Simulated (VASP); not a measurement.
# NaZr3 (P6_3/mmc) in VASP: further runs

NaZr3 is run at these levels: PBE; tasks: single point, relaxation of cell and atoms.

Program: VASP 6.6.1. These are calculated values, not measurements. Logs are shortened: lines on timing, memory, paths and dates and some standing lists are left out, and cuts for length are marked.

**1. The cell of the first run**

The structure is hexagonal, space group P6_3/mmc (No. 194). Conventional cell: a = 6.427 Å, b = 6.427 Å, c = 5.310 Å, α = 90.00°, β = 90.00°, γ = 120.00°. Na (site symmetry -6m2) has 12 Zr at 3.21 to 3.27 Å within 4.2 Å. Zr (site symmetry mm2) has 8 Zr at 3.11 to 3.31 Å and 4 Na at 3.21 to 3.27 Å within 4.1 Å.

**2. Single point, PBE**

INCAR reads:

```
SYSTEM = NaZr3
PREC = Accurate ; ENCUT = 520
EDIFF = 1E-6 ; ISMEAR = 0
SIGMA = 0.1 ; LREAL = .False.
LASPH = .True. ; NELM = 100
ALGO = Fast ; ISIF = 2
LWAVE = .False. ; LCHARG = .True.
GGA = PE ; LELF = .True.
LVHAR = .True. ; NBANDS = 53
```

KPOINTS reads:

```
regular mesh
0
Gamma
  3 3 4
  0 0 0
```

POSCAR reads:

```
NaZr3
1.0
    6.4269122694      0.0000000000      0.0000000000
   -3.2134561347      5.5658692932      0.0000000000
    0.0000000000      0.0000000000      5.3104722128
Na Zr
2 6
Direct
    0.3333333333      0.6666666667      0.2500000000
    0.6666666667      0.3333333333      0.7500000000
    0.8385842345      0.6771684690      0.2500000000
    0.1614157655      0.8385842345      0.7500000000
    0.3228315310      0.1614157655      0.2500000000
    0.1614157655      0.3228315310      0.7500000000
    0.8385842345      0.1614157655      0.2500000000
    0.6771684690      0.8385842345      0.7500000000
```

Potentials or basis: VASP PAW PBE potentials, release 64 (Na_pv, Zr_sv).

Started as:

```bash
cat potpaw_PBE.64/Na_pv/POTCAR potpaw_PBE.64/Zr_sv/POTCAR > POTCAR
mpirun -np 1 vasp_std > vasp.out
```

OUTCAR:

```text
SYSTEM = NaZr3
   PREC = Accurate
   ENCUT = 520
   EDIFF = 1E-6
   ISMEAR = 0
   LREAL = .False.
   LASPH = .True.
   NELM = 100
   ISIF = 2
   GGA = PE

 ion  position               nearest neighbor table
   1  0.333  0.667  0.250-   3 3.21   5 3.21   7 3.21   7 3.21   3 3.21   5 3.21   4 3.27   4 3.27
                             8 3.27   8 3.27   6 3.27   6 3.27
   2  0.667  0.333  0.750-   6 3.21   8 3.21   4 3.21   4 3.21   6 3.21   8 3.21   7 3.27   7 3.27
                             5 3.27   5 3.27   3 3.27   3 3.27
   3  0.839  0.677  0.250-   5 3.11   7 3.11   8 3.21   8 3.21   4 3.21   4 3.21   1 3.21   1 3.21
                             2 3.27   2 3.27   7 3.31   5 3.31
   4  0.161  0.839  0.750-   8 3.11   6 3.11   3 3.21   3 3.21   5 3.21   5 3.21   2 3.21   2 3.21
                             1 3.27   1 3.27   8 3.31   6 3.31
   5  0.323  0.161  0.250-   7 3.11   3 3.11   6 3.21   6 3.21   4 3.21   4 3.21   1 3.21   1 3.21
                             2 3.27   2 3.27   7 3.31   3 3.31
   6  0.161  0.323  0.750-   4 3.11   8 3.11   5 3.21   5 3.21   7 3.21   7 3.21   2 3.21   2 3.21
                             1 3.27   1 3.27   4 3.31   8 3.31
   7  0.839  0.161  0.250-   5 3.11   3 3.11   6 3.21   6 3.21   8 3.21   8 3.21   1 3.21   1 3.21
                             2 3.27   2 3.27   5 3.31   3 3.31
   8  0.677  0.839  0.750-   4 3.11   6 3.11   3 3.21   3 3.21   7 3.21   7 3.21   2 3.21   2 3.21
                             1 3.27   1 3.27   4 3.31   6 3.31

  LATTYP: Found a hexagonal cell.
 ALAT       =     6.4269122694
 C/A-ratio  =     0.8262867128

  Lattice vectors:

 A1 = (   6.4269122694,   0.0000000000,   0.0000000000)
 A2 = (  -3.2134561347,   5.5658692932,   0.0000000000)
 A3 = (   0.0000000000,   0.0000000000,   5.3104722128)

Analysis of symmetry for initial positions (statically):
=====================================================================
 Subroutine PRICEL returns:
 Original cell was already a primitive cell.

 Routine SETGRP: Setting up the symmetry group for a
 hexagonal supercell.

 Subroutine GETGRP returns: Found 24 space group operations
 (whereof 12 operations were pure point group operations)
 out of a pool of 24 trial point group operations.

The static configuration has the point symmetry D_3d.
 The point group associated with its full space group is D_6h.

Analysis of symmetry for dynamics (positions and initial velocities):
=====================================================================
 Subroutine PRICEL returns:
 Original cell was already a primitive cell.

 Routine SETGRP: Setting up the symmetry group for a
 hexagonal supercell.

 Subroutine GETGRP returns: Found 24 space group operations
[... 111 lines left out ...]
   NELECT =      86.0000    total number of electrons
   NUPDOWN=      -1.0000    fix difference up-down
   EMIN   =  10.00;   EMAX   =-10.00  energy-range for DOS
   EFERMI =   0.00;   METHOD = LEGACY
   ISMEAR =     0;   SIGMA  =   0.10  broadening in eV -4-tet -1-fermi 0-gaus
   EFERMI_NEDOS =   21; number of points for ismear=-14 and -15
   IALGO  =     68    algorithm
   IMIX   =      4    mixing-type and parameters
     AMIX     =   0.40;   BMIX     =  1.00
     AMIX_MAG =   1.60;   BMIX_MAG =  1.00
  volume/ion in A,a.u.               =      23.75       160.24
  Fermi-wavevector in a.u.,A,eV,Ry     =   1.257047  2.375474 21.499475  1.580167
  Thomas-Fermi vector in A             =   2.390725
   LORBIT       =      0    0 simple, 1 ext, 2 COOP (PROOUT), +10 PAW based schemes
   GGA     = PE    functional components
   LHFCALC =     F    Hartree Fock is set to
   AEXX    =    0.0000 exact exchange contribution
   IVDW    =     0    specifies the selected vdW correction
   LEPSILON=     F    determine dielectric tensor
   LRPA    =     F    only Hartree local field effects (RPA)
 non-spin polarized calculation
 RMM-DIIS sequential band-by-band and
 Gauss-broadening in eV      SIGMA  =   0.10
  energy-cutoff  :      520.00
  volume of cell :      189.96
 maximum number of plane-waves:      5138
 NGX is ok and might be reduce to    48

 number of electron      85.9999999 magnetization

 Free energy of the ion-electron system (eV)
  ---------------------------------------------------
  ext. energy  EPLUGINS =         0.00000000
  ---------------------------------------------------
  free energy    TOTEN  =       -49.66072723 eV

  energy without entropy =      -49.55915782  energy(sigma->0) =      -49.60994252

 E-fermi :   6.6965     XC(G=0): -10.2547

 val. band max:        6.6679235305   @ k =   0.3333   0.3333   0.5000
 cond. band min:       6.7093746511   @ k =   0.3333   0.3333   0.2500
 fundamental gap:      0.0414511206
 Fermi energy:         6.6964731870

 k-point     1 :       0.0000    0.0000    0.0000
  band No.  band energies     occupation
      1     -42.0207      2.00000
      2     -41.9282      2.00000
      3     -41.9254      2.00000
      4     -41.9254      2.00000
      5     -41.8802      2.00000
      6     -41.8802      2.00000
[... 493 lines left out ...]
     52       7.9603      0.00000
     53       8.9842      0.00000

------------------------ aborting loop because EDIFF is reached ----------------------------------------

  FORCE on cell =-STRESS in cart. coord.  units (eV):
  Direction    XX          YY          ZZ          XY          YZ          ZX
  --------------------------------------------------------------------------------------
  -------------------------------------------------------------------------------------
  Total        0.1801472      0.1801472      0.1977339      0.0000000      0.0000000      0.0000000
  in kB        1.5193908      1.5193908      1.6677205      0.0000000      0.0000000      0.0000000
  external PRESSURE =       1.5688341 kB  Pullay stress =       0.0000000 kB

 VOLUME and BASIS-vectors are now :
 -----------------------------------------------------------------------------
  energy-cutoff  :      520.00
  volume of cell :      189.96
      direct lattice vectors                 reciprocal lattice vectors
     6.426912269  0.000000000  0.000000000     0.155595713  0.089833227  0.000000000
    -3.213456135  5.565869293  0.000000000     0.000000000  0.179666454  0.000000000
     0.000000000  0.000000000  5.310472213     0.000000000  0.000000000  0.188307171

 POSITION                                       TOTAL-FORCE (eV/Angst)
 -----------------------------------------------------------------------------------
     -0.00000      3.71058      1.32762         0.000000      0.000000      0.000000
      3.21346      1.85529      3.98285        -0.000000      0.000000      0.000000
      3.21346      3.76903      1.32762         0.000000      0.004460      0.000000
     -1.65735      4.66745      3.98285        -0.003863      0.002230      0.000000
      1.55611      0.89842      1.32762        -0.003863     -0.002230      0.000000
      0.00000      1.79684      3.98285        -0.000000     -0.004460      0.000000
      4.87080      0.89842      1.32762         0.003863     -0.002230      0.000000
      1.65735      4.66745      3.98285         0.003863      0.002230      0.000000
 -----------------------------------------------------------------------------------
    total drift:                                0.000000     -0.000000      0.000000

  FREE ENERGIE OF THE ION-ELECTRON SYSTEM (eV)
  ---------------------------------------------------
  free  energy   TOTEN  =       -49.6607272298 eV

  energy  without entropy=      -49.5591578172  energy(sigma->0) =      -49.60994252
```

OSZICAR:

```text
N       E                     dE             d eps       ncg     rms          rms(c)
DAV:   1     0.110920670933E+04    0.11092E+04   -0.43720E+04   954   0.172E+03
DAV:   2     0.730733168860E+02   -0.10361E+04   -0.10126E+04   978   0.522E+02
DAV:   3    -0.371099450900E+02   -0.11018E+03   -0.10634E+03  1401   0.157E+02
DAV:   4    -0.506755134544E+02   -0.13566E+02   -0.13196E+02  1500   0.451E+01
[... 12 lines left out ...]
RMM:  63    -0.496607253639E+02   -0.30947E-06   -0.10581E-05   610   0.119E-02    0.434E-03
RMM:  64    -0.496607258506E+02   -0.48663E-06   -0.10795E-05   586   0.116E-02    0.451E-03
RMM:  65    -0.496607263535E+02   -0.50293E-06   -0.10570E-05   546   0.112E-02    0.451E-03
RMM:  66    -0.496607268429E+02   -0.48943E-06   -0.10614E-05   547   0.108E-02    0.468E-03
RMM:  67    -0.496607272298E+02   -0.38684E-06   -0.93864E-06   540   0.106E-02
   1 F= -.49660727E+02 E0= -.49609943E+02  d E =-.101569E+00
```

It took 5.5 min on 1 thread of AMD EPYC 9R45 (Zen 5), shared host; peak memory 0.29 GiB.

What came out:

```yaml
Free_energy: -49.6607 eV
Pressure: 0.2 GPa
Largest_force: 0.004 eV/Å
Band_gap_on_the_k_mesh: zero (bands 43 and 44 overlap by 0.44 eV)
```

Forces on the atoms (eV/Å):
```
Na   0.000  0.000  0.000
Na   0.000  0.000  0.000
Zr   0.000  0.004  0.000
Zr  -0.004  0.002  0.000
Zr  -0.004 -0.002  0.000
Zr   0.000 -0.004  0.000
Zr   0.004 -0.002  0.000
Zr   0.004  0.002  0.000
```

Caveat: the k points lie up to 0.38 Å⁻¹ apart.

**3. Single point, PBE**

This run uses another cell than the first one, of 17.61 Å³/atom.

INCAR reads:

```
  ALGO = Fast
  EDIFF = 1E-6
  ENCUT = 520
  GGA = PE
  ISIF = 2
  ISMEAR = 0
  LASPH = True
  LCHARG = False
  LREAL = False
  LWAVE = False
  NBANDS = 53
  NELM = 80
  PREC = Accurate
  SIGMA = 0.1
```

KPOINTS reads:

```
k-points
0
Gamma
  6 6 4
```

POSCAR reads:

```
NaZr3
1.0
    5.8741110824      0.0000000000      0.0000000000
   -2.9370555412      5.0871294220      0.0000000000
    0.0000000000      0.0000000000      4.7148804738
Na Zr
2 6
Direct
    0.3333333333      0.6666666667      0.2500000000
    0.6666666667      0.3333333333      0.7500000000
    0.8330000000      0.6660000000      0.2500000000
    0.1670000000      0.8330000000      0.7500000000
    0.3340000000      0.1670000000      0.2500000000
    0.1670000000      0.3340000000      0.7500000000
    0.8330000000      0.1670000000      0.2500000000
    0.6660000000      0.8330000000      0.7500000000
```

Potentials or basis: VASP PAW PBE potentials, release 64 (Na_pv, Zr_sv).

Started as:

```bash
cat potpaw_PBE.64/Na_pv/POTCAR potpaw_PBE.64/Zr_sv/POTCAR > POTCAR
mpirun -np 1 vasp_std > vasp.out
```

Wall time 9.5 min (1 thread of AMD EPYC 9R45 (Zen 5), shared host); peak memory 0.31 GiB.

The run converged. Its results:

* Free energy: -45.9238 eV
* Pressure: 30.8 GPa
* Largest force: 0.127 eV/Å
* Band gap on the k mesh: zero (bands 43 and 44 overlap by 1.17 eV)

Forces on the atoms (eV/Å):
```
Na   0.000  0.000  0.000
Na   0.000  0.000  0.000
Zr   0.000 -0.127  0.000
Zr   0.110 -0.063  0.000
Zr   0.110  0.063  0.000
Zr   0.000  0.127  0.000
Zr  -0.110  0.063  0.000
Zr  -0.110 -0.063  0.000
```

Stress tensor (GPa, compression positive):
```
29.29  0.00  0.00
 0.00 29.29  0.00
 0.00  0.00 33.88
```

Levels at points of the mesh, in eV from the Fermi level:
```
           k point  band 41  band 42  band 43  band 44  band 45  band 46
(0.00, 0.00, 0.00)    -1.03     0.68     0.68     0.91     1.08     1.24
(0.50, 0.00, 0.00)    -0.49    -0.41    -0.40    -0.13     0.01     1.03
(0.00, 0.00, 0.50)    -0.55    -0.55    -0.49    -0.49     1.47     1.47
(0.50, 0.00, 0.50)    -0.09    -0.09     0.13     0.13     0.51     0.51
```

Caveat: the cell stands under pressure.

**4. Relaxation of cell and atoms, PBE**

This run uses another cell than the first one, of 17.61 Å³/atom.

INCAR reads:

```
PREC = Accurate
ENCUT = 600
EDIFF = 1E-6
ISMEAR = 0
SIGMA = 0.1
LREAL = F
LASPH = T
NELM = 60
ALGO = Normal
ISIF = 3
LWAVE = F
LCHARG = F
GGA = PE
IBRION = 2
NSW = 90
EDIFFG = -0.04
```

KPOINTS reads:

```
regular mesh
0
Gamma
  3 3 4
```

POSCAR is that of step 3.

Started as:

```bash
cat potpaw_PBE.64/Na_pv/POTCAR potpaw_PBE.64/Zr_sv/POTCAR > POTCAR
mpirun -np 1 vasp_std > vasp.out
```

It took 7.1 min on 1 thread of AMD EPYC 9R45 (Zen 5), shared host; peak memory 0.3 GiB.

It converged, with:

- Free energy: -49.6414 eV
- Relaxed volume: 23.83 Å³/atom
- Relaxed cell: a = 6.439 Å, b = 6.439 Å, c = 5.310 Å, α = 90.00°, β = 90.00°, γ = 120.00°
- Space group after relaxing (to 0.1 Å): P6_3/mmc (No. 194)
- Energy gained by relaxing: 476.8 meV/atom
- Ionic steps: 9
- Pressure after relaxing: 0.0 GPa
- Band gap on the k mesh: zero (bands 43 and 44 overlap by 0.42 eV)

Stress tensor (GPa, compression positive):
```
-0.05  0.00  0.00
 0.00 -0.05  0.00
 0.00  0.00  0.05
```

The path:
```tsv
step	energy change (eV)	largest force (eV/Å)	pressure (GPa)	volume (Å³)
1	0.0000	0.2755	31.15	140.89
2	-2.7392	0.4957	-8.12	222.86
3	-3.7390	0.3282	0.02	188.31
4	-3.7379	0.3198	0.38	187.28
5	-3.7643	0.2462	0.37	187.62
6	-3.8083	0.0494	0.47	188.63
7	-3.8117	0.0250	0.55	189.00
8	-3.8095	0.0274	-0.73	192.81
9	-3.8146	0.0014	-0.01	190.63
```

Final structure:
```
Na Zr
1.0
     6.43863    0.00000    0.00000
    -3.21931    5.57601    0.00000
     0.00000    0.00000    5.30973
Na Zr
2 6
Cartesian
  0.0000 3.7173 1.3274
  3.2193 1.8587 3.9823
  3.2193 3.7780 1.3274
  -1.6622 4.6770 3.9823
  1.5571 0.8990 1.3274
  0.0000 1.7980 3.9823
  4.8815 0.8990 1.3274
  1.6622 4.6770 3.9823
```

Levels at points of the mesh, in eV from the Fermi level:
```
           k point  band 41  band 42  band 43  band 44  band 45  band 46
(0.00, 0.00, 0.00)    -0.64     0.10     0.10     0.31     0.87     0.87
(0.00, 0.00, 0.50)    -0.32    -0.32    -0.32    -0.32     1.04     1.04
```

Caveat: the k points lie up to 0.38 Å⁻¹ apart in the final cell; the volume moved by over 15 % at a fixed basis, so the end points are rough.

**5. Single point, PBE**

INCAR reads:

```
PREC = Accurate ; ENCUT = 520
EDIFF = 1E-6 ; ISMEAR = 0
SIGMA = 0.1 ; LREAL = False
LASPH = True ; NELM = 80
ALGO = Fast ; ISIF = 2
LWAVE = False ; LCHARG = False
GGA = PE ; NBANDS = 53
```

KPOINTS reads:

```
Automatic mesh
0
Gamma
  6 6 8
```

POSCAR reads:

```
NaZr3
1.0
    6.4618046606      0.0000000000      0.0000000000
   -3.2309023303      5.5960869903      0.0000000000
    0.0000000000      0.0000000000      5.2484821353
Na Zr
2 6
Direct
    0.3333333333      0.6666666667      0.2500000000
    0.6666666667      0.3333333333      0.7500000000
    0.8377239978      0.6754479956      0.2500000000
    0.1622760022      0.8377239978      0.7500000000
    0.3245520044      0.1622760022      0.2500000000
    0.1622760022      0.3245520044      0.7500000000
    0.8377239978      0.1622760022      0.2500000000
    0.6754479956      0.8377239978      0.7500000000
```

Started as:

```bash
cat potpaw_PBE.64/Na_pv/POTCAR potpaw_PBE.64/Zr_sv/POTCAR > POTCAR
mpirun -np 1 vasp_std > vasp.out
```

It took 17 min on 1 thread of AMD EPYC 9R45 (Zen 5), shared host; peak memory 0.42 GiB.

The run converged. Its results:

```
Free energy            : -49.6940 eV
Pressure               : 0.0 GPa
Largest force          : 0.006 eV/Å
Band gap on the k mesh : zero (bands 43 and 44 overlap by 0.40 eV)
```

Forces on the atoms (eV/Å):
```
Na   0.000  0.000  0.000
Na   0.000  0.000  0.000
Zr   0.000  0.006  0.000
Zr  -0.006  0.003  0.000
Zr  -0.006 -0.003  0.000
Zr   0.000 -0.006  0.000
Zr   0.006 -0.003  0.000
Zr   0.006  0.003  0.000
```

Levels at points of the mesh, in eV from the Fermi level:
```tsv
k point	band 41	band 42	band 43	band 44	band 45	band 46
(0.00, 0.00, 0.00)	-0.60	0.10	0.10	0.38	0.86	0.91
(0.50, 0.00, 0.00)	-0.39	-0.27	-0.17	-0.09	0.01	0.76
(0.00, 0.00, 0.50)	-0.27	-0.27	-0.27	-0.27	1.10	1.10
(0.50, 0.00, 0.50)	-0.15	-0.15	0.13	0.13	0.28	0.28
```

**6. The runs side by side**

```csv
task,cell,k mesh,cutoff (eV),gap on the mesh (eV),pressure (GPa),largest force (eV/Å)
single point,"a = 6.427, b = 6.427, c = 5.310 Å, angles 90.0, 90.0, 120.0°, 8 atoms, atomic positions A",3 × 3 × 4,520,none,0.2,-
single point,"a = 5.874, b = 5.874, c = 4.715 Å, angles 90.0, 90.0, 120.0°, 8 atoms, atomic positions B",6 × 6 × 4,520,none,30.8,0.13
relaxation of cell and atoms,"relaxed from a = 5.874, b = 5.874, c = 4.715 Å, angles 90.0, 90.0, 120.0°, 8 atoms, atomic positions B",3 × 3 × 4,600,none,0.0,-
single point,"a = 6.462, b = 6.462, c = 5.248 Å, angles 90.0, 90.0, 120.0°, 8 atoms, atomic positions C",6 × 6 × 8,520,none,0.0,0.01
```

Alike in all rows: level PBE; potentials or basis VASP PAW PBE potentials, release 64 (Na_pv, Zr_sv); no spin polarisation; smearing gaussian 0.1 eV.

Caveats: some runs use coarse meshes; the cell stands under pressure (at least some runs); the volume moved by over 15 % at a fixed basis, so the end points are rough (at least some runs).

Absolute energies hang on the potentials; compare differences alone.

The gap in the log of VASP goes by the Fermi energy; the results here count the filled bands.